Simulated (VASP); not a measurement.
The system is Sn.

```xyz
1
Lattice="-1.7265 1.7755 2.3383 1.7265 -1.7755 2.3383 1.7265 1.7755 -2.3383" Properties=species:S:1:pos:R:3 pbc="T T T"
Sn    0.0000    0.0000    0.0000
```

| Item | Value |
| --- | --- |
| Program | VASP 6.6.1 |
| Task | relaxation of cell and atoms |
| Functional | PBE |
| Dispersion | D3(BJ) |
| Potentials or basis | VASP PAW PBE potentials, release 64 (Sn_d) |
| Cutoff | 600 eV |
| k mesh | 11 × 11 × 11 |
| Occupations | fermi-dirac, width 0.05 eV |
| Spin | no spin polarisation |

At the start: pressure -3.0 GPa; volume 28.67 Å³/atom.

**Question.** How do energy, volume and symmetry change on relaxing?

**Answer.** Over 12 steps the energy falls by 21.7 meV/atom and the volume is 26.86 Å³/atom (-6.3 %); space group Immm (No. 71, to 0.1 Å) before, I4/mmm (No. 139, to 0.1 Å).

The path:
| step | energy change (eV) | largest force (eV/Å) | pressure (GPa) | volume (Å³) |
| --- | --- | --- | --- | --- |
| 1 | 0.0000 | 0.0000 | -3.04 | 28.67 |
| 2 | -0.0200 | 0.0000 | 0.67 | 26.48 |
| 3 | -0.0206 | 0.0000 | 0.17 | 26.75 |
| 4 | -0.0206 | 0.0000 | 0.08 | 26.78 |
| 5 | -0.0214 | 0.0000 | 0.07 | 26.81 |
| 6 | -0.0216 | 0.0000 | 0.08 | 26.83 |
| 7 | -0.0216 | 0.0000 | 0.03 | 26.84 |
| 8 | -0.0216 | 0.0000 | 0.00 | 26.83 |
| 9 | -0.0216 | 0.0000 | 0.02 | 26.83 |
| 10 | -0.0216 | 0.0000 | 0.01 | 26.83 |
| 11 | -0.0216 | 0.0000 | 0.01 | 26.84 |
| 12 | -0.0217 | 0.0000 | 0.03 | 26.86 |

Final structure:
```yaml
crystal:
  lattice:
    - [-1.70178, 1.70248, 2.31732]
    - [1.70178, -1.70248, 2.31732]
    - [1.70178, 1.70248, -2.31732]
  atoms:
    - { symbol: Sn, position: [0.00000, 0.00000, 0.00000] }
```

Timing: the PBE+D3(BJ) cell relaxation behind this took 5.8 min (wall time) on one MPI rank of Intel Xeon Platinum 8259CL (Skylake/Cascade Lake). Command: `mpirun -np 1 vasp_std > vasp.out`. The host was shared with other jobs, which can slow a run.
